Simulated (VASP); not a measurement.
Set up this calculation in VASP 6.6.1, as the native input.

| Property | Result |
| --- | --- |
| Task | relaxation of cell and atoms |
| Functional | PBE |
| Potentials or basis | VASP PAW PBE potentials, release 64 (Sc_sv, Al, N) |
| Cutoff | 600 eV |
| k mesh | 6 × 6 × 6 |
| Occupations | gaussian, width 0.1 eV |
| Spin | no spin polarisation |
| Dipole correction | no |
| Further INCAR settings | ALGO = Normal; EDIFF = 1e-06; IBRION = 2; EDIFFG = -0.05; NSW = 100; ISIF = 3 |

The structure of ScAlN2 lies in POSCAR:

```
ScAlN2
1.0
   -3.3310000000      0.0000000000      0.0000000000
    0.0000000000      5.7694612400      0.0000000000
    1.6655000000     -2.8847306200     -5.1410000000
Sc Al N
2 2 4
Direct
    0.0000000000      0.3333333300      0.0000000000
    0.7500000000      0.4166666700      0.5000000000
    0.5000000000      0.8333333300      0.0000000000
    0.2500000000      0.9166666700      0.5000000000
    0.8090000000      0.1423333300      0.6180000000
    0.3090000000      0.6423333300      0.6180000000
    0.5590000000      0.2256666700      0.1180000000
    0.0590000000      0.7256666700      0.1180000000
```

The input as run:

INCAR

```
SYSTEM = ScAlN2
PREC = Accurate
ENCUT = 600
EDIFF = 1E-6
ISMEAR = 0
SIGMA = 0.1
LREAL = .False.
LASPH = .True.
NELM = 100
ALGO = Normal
ISIF = 3
LWAVE = .False.
LCHARG = .False.
GGA = PE
IBRION = 2
NSW = 100
EDIFFG = -0.05
```

KPOINTS

```
regular mesh
0
Gamma
  6 6 6
  0 0 0
```

Potentials or basis: VASP PAW PBE potentials, release 64 (Sc_sv, Al, N).

Command:

```bash
$ cat potpaw_PBE.64/Sc_sv/POTCAR potpaw_PBE.64/Al/POTCAR potpaw_PBE.64/N/POTCAR > POTCAR
$ mpirun -np 1 vasp_std > vasp.out
```

Results of the run:

```json
{
  "Relaxed volume": "12.08 Å³/atom",
  "Relaxed cell": "a = 3.380 Å, b = 6.111 Å, c = 5.860 Å, α = 121.90°, β = 106.77°, γ = 90.00°",
  "Space group after relaxing (to 0.1 Å)": "Cm (No. 8)",
  "Energy gained by relaxing": "109.3 meV/atom",
  "Ionic steps": "28",
  "Pressure after relaxing": "-0.1 GPa",
  "Largest force after relaxing": "0.036 eV/Å",
  "Band gap on the k mesh": "2.05 eV (least direct gap 2.55 eV)"
}
```

Caveat: the relaxation stopped at a loose force limit of 0.05 eV/Å, so its end isn't a converged minimum.

Run time: 62 min on 1 thread of Intel(R) Xeon(R) Platinum 8488C (Sapphire Rapids), with other jobs on the host, peak memory 0.41 GiB.
